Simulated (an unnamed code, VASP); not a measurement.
## ZrC: VASP beside the unnamed code

File INCAR:

```
SYSTEM = ZrC
PREC = Accurate
ENCUT = 600
EDIFF = 1E-7
ISMEAR = 0
SIGMA = 0.1
LREAL = .FALSE.
LASPH = .TRUE.
NELM = 120
ALGO = Normal
ISIF = 3
LWAVE = .FALSE.
LCHARG = .FALSE.
GGA = PS
IBRION = 2
NSW = 80
EDIFFG = -0.01
GGA_COMPAT = .FALSE.
NELMIN = 4
```

The input KPOINTS:

```
regular mesh
0
G
  10 6 10
  0 0 0
```

The input POSCAR:

```
ZrC
1.0
    3.4201658681      0.0000000000      0.0000000000
    0.0000000000      7.1984029041      0.0000000000
    0.0000000000      0.0000000000      3.9350787889
Zr C
4 4
Direct
    0.0000000000      0.5000000000      0.0507574436
    0.5000000000      0.5000000000      0.5507434951
    0.5000000000      0.0000000000      0.5507465107
    0.0000000000      0.0000000000      0.0507528495
    0.0000000000      0.7499993708      0.5507483869
    0.0000000000      0.2500006292      0.5507483869
    0.5000000000      0.2499997024      0.0507514638
    0.5000000000      0.7500002976      0.0507514638
```

Input for the unnamed code:

```yaml
crystal:
  lattice:
    - [3.4201658681, 0.0, 0.0]
    - [0.0, 7.1984029041, 0.0]
    - [0.0, 0.0, 3.9350787889]
  atoms:
    - { symbol: Zr, position: [0.0, 0.5, 0.0507574436] }
    - { symbol: Zr, position: [0.5, 0.5, 0.5507434951] }
    - { symbol: Zr, position: [0.5, 0.0, 0.5507465107] }
    - { symbol: Zr, position: [0.0, 0.0, 0.0507528495] }
    - { symbol: C, position: [0.0, 0.7499993708, 0.5507483869] }
    - { symbol: C, position: [0.0, 0.2500006292, 0.5507483869] }
    - { symbol: C, position: [0.5, 0.2499997024, 0.0507514638] }
    - { symbol: C, position: [0.5, 0.7500002976, 0.0507514638] }
basis:
  ecutwfc: 420
kpoints:
  mp_grid: { grid: [10, 6, 10] }
hamiltonian:
  xc: pbesol
scf:
  occupations: { method: gaussian, width: 0.1 }
output:
  forces: true
  stress: true
  eigenvalues: true
relax:
  adjacent_minimum: "off"
  f_tol: 0.01
  max_steps: 60
  cell: { stress_tol: 0.1 }
```

Alike in both runs: task relaxation of cell and atoms; functional PBEsol; k mesh 10 × 6 × 10; occupations gaussian, width 0.1 eV; no spin polarisation.

|  | VASP | unnamed code |
| --- | --- | --- |
| version | VASP 6.6.1 | unnamed code |
| potentials or method | VASP PAW PBE potentials, release 64 (Zr_sv, C) | scalar-relativistic, plane waves, PAW |
| plane-wave cutoff (eV) | 600 | 420 |
| valence electrons in the cell | 64 | 64 |

```tsv
	VASP	unnamed code	unnamed code less VASP
gap on the k mesh at the Fermi level, each at its own relaxed structure (eV)	none	none	-
relaxed volume (Å³/atom)	12.99	13.00	+0.003
relaxed length of the cell vector where the two differ most in proportion (Å)	4.901	4.908	+0.0074
```

VASP's potentials were made for PBE, not for PBEsol. A gap of «none» marks a metal or a gap that the smearing closes. The unnamed code's warnings: structure snapped to symmetry.

How long it took:

|  | VASP | unnamed code |
| --- | --- | --- |
| wall time | not given | 215 s |
| run on | 1 core | 2 threads |
| processor | virtual AMD Turin | Arm Neoverse V1 |
| launch command | `mpirun -np 1 vasp_std > vasp.out` | `dft run input.yaml --threads 2 --pin off --max-ram 5120MiB --backend cpu --events-out ev --progress --plain --runs-dir out` |

Each time is that of a single run on a shared host, so it is rough. The unnamed code's time covers its whole relaxation, of 12 steps. The unnamed code was a development build. These times show the scale of the cost.
